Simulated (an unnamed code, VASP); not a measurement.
One calculation of LiP3, two programs

```
Li P
1.0
     5.98920    0.00000    0.00000
    -2.99460    5.18680    0.00000
     0.00000    0.00000    4.55079
Li P
4 12
Direct
  0.00000 0.00000 0.25000
  0.33333 0.66667 0.25000
  0.00000 0.00000 0.75000
  0.66667 0.33333 0.75000
  0.00000 0.33333 0.99172
  0.66667 0.66667 0.99172
  0.33333 0.00000 0.99172
  0.33333 0.33333 0.00828
  0.00000 0.66667 0.00828
  0.66667 0.00000 0.00828
  0.33333 0.33333 0.49172
  0.00000 0.66667 0.49172
  0.66667 0.00000 0.49172
  0.00000 0.33333 0.50828
  0.66667 0.66667 0.50828
  0.33333 0.00000 0.50828
```

Alike in both runs: task single point; functional PBE; k mesh 3 × 3 × 4; occupations gaussian, width 0.1 eV; no spin polarisation.

```csv
,VASP,unnamed code
version,VASP 6.6.1,unnamed code
potentials or method,"VASP PAW PBE potentials, release 64 (Li_sv, P)","scalar-relativistic, plane waves, PAW"
plane-wave cutoff (eV),520,420
valence electrons in the cell,72,72
```

```csv
,VASP,unnamed code,unnamed code less VASP
gap on the k mesh at the Fermi level (eV),none,none,-
rms of the force components (eV/Å),0.282,0.281,-0.0012
```

Atom by atom the forces differ by 0.002 eV/Å (rms over components). A gap of «none» marks a metal or a gap that the smearing closes.

The k mesh is coarse, so the values compare programs but aren't converged. Noted on VASP's run: the cutoff is under 1.25 times that of the potentials, so the pressure is a little rough.

Cost of the runs:

- unnamed code: 10 s of wall time on 1 thread of an Intel Xeon at 2.5 GHz (Skylake/Cascade Lake), started by `dft run input.yaml --threads 1 --pin off --max-ram 2560MiB --backend cpu --events-out ev --progress --plain --runs-dir out`.

Each run was timed once on a host shared with other jobs, which can slow it. A time includes anything else that the run computed. The unnamed code was a development build.
